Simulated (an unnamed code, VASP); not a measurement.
**One calculation of InP3, two programs**

The input POSCAR:

```
InP3
1.0
    3.4421790460      1.9873429988      3.0997117923
   -3.4421790460      1.9873429988      3.0997117923
    0.0000000000     -3.9746859977      3.0997117923
In P
2 6
Direct
    0.2702520051      0.2702520051      0.2702520051
    0.7297479949      0.7297479949      0.7297479949
    0.7982893833      0.2446976833      0.7982893833
    0.7982893833      0.7982893833      0.2446976833
    0.2446976833      0.7982893833      0.7982893833
    0.2017106167      0.7553023167      0.2017106167
    0.7553023167      0.2017106167      0.2017106167
    0.2017106167      0.2017106167      0.7553023167
```

Contents of INCAR.step1:

```
PREC = Accurate
ENCUT = 550
ISMEAR = 0
SIGMA = 0.15
LREAL = False
LASPH = True
NELM = 120
NBANDS = 38
GGA = PE
ALGO = Normal
EDIFF = 1E-5
LWAVE = True
LCHARG = False
GGA_COMPAT = False
```

The input INCAR.step2:

```
PREC = Accurate
ENCUT = 550
EDIFF = 1E-6
ISMEAR = 0
SIGMA = 0.15
LREAL = False
LASPH = True
NELM = 120
ALGO = Normal
ISIF = 2
LWAVE = False
LCHARG = False
METAGGA = R2SCAN
LMIXTAU = True
NBANDS = 38
ISTART = 1
GGA_COMPAT = False
```

KPOINTS

```
Automatic mesh
0
Gamma
  6 6 6
```

Input for the unnamed code:

```yaml
crystal:
  lattice:
    - [3.442179046, 1.9873429988, 3.0997117923]
    - [-3.442179046, 1.9873429988, 3.0997117923]
    - [0.0, -3.9746859977, 3.0997117923]
  atoms:
    - { symbol: In, position: [0.2702520051, 0.2702520051, 0.2702520051] }
    - { symbol: In, position: [0.7297479949, 0.7297479949, 0.7297479949] }
    - { symbol: P, position: [0.7982893833, 0.2446976833, 0.7982893833] }
    - { symbol: P, position: [0.7982893833, 0.7982893833, 0.2446976833] }
    - { symbol: P, position: [0.2446976833, 0.7982893833, 0.7982893833] }
    - { symbol: P, position: [0.2017106167, 0.7553023167, 0.2017106167] }
    - { symbol: P, position: [0.7553023167, 0.2017106167, 0.2017106167] }
    - { symbol: P, position: [0.2017106167, 0.2017106167, 0.7553023167] }
basis:
  ecutwfc: 500
kpoints:
  mp_grid: { grid: [6, 6, 6] }
hamiltonian:
  xc: r2scan
scf:
  occupations: { method: gaussian, width: 0.15 }
output:
  forces: true
  stress: true
  eigenvalues: true
  write_density: true
  write_potential: true
  elf: true
  volumetric_format: npy
```

Change from the starting cell: strain -0.080 along x and y, -0.080 along z, atoms carried along.

Alike in both runs: task single point; functional r2SCAN; k mesh 6 × 6 × 6; occupations gaussian, width 0.15 eV; no spin polarisation.

```csv
,VASP,unnamed code
version,VASP 6.6.1,unnamed code
potentials or method,"VASP PAW PBE potentials, release 64 (In_d, P)","scalar-relativistic, plane waves, PAW"
plane-wave cutoff (eV),550,500
valence electrons in the cell,56,56
```

|  | VASP | unnamed code | unnamed code less VASP |
| --- | --- | --- | --- |
| gap on the k mesh at the Fermi level (eV) | none | none | - |
| pressure (GPa) | 35.6 | 36.3 | +0.71 |
| traceless stress, the component that is largest in VASP (GPa) | -7.41 | -7.64 | -0.237 |
| rms of the force components (eV/Å) | 1.415 | 1.506 | +0.0911 |

VASP's potentials were made for PBE, not for r2SCAN. Atom by atom the forces differ by 0.092 eV/Å (rms over components). A gap of «none» marks a metal or a gap that the smearing closes. Both programs put the cell under a high pressure, so it lies far from rest at this level. The functional is the same, so the differences come from potentials, cutoffs and numerics.

How long it took:

- unnamed code: 16 s of wall time on 2 threads of an Arm Neoverse V1, started by `dft run input.yaml --threads 2 --pin off --max-ram 5120MiB --backend cpu --events-out ev --progress --plain --runs-dir out`.

Each run was timed once on a host shared with other jobs, which can slow it. A time includes anything else that the run computed. The unnamed code was a development build.
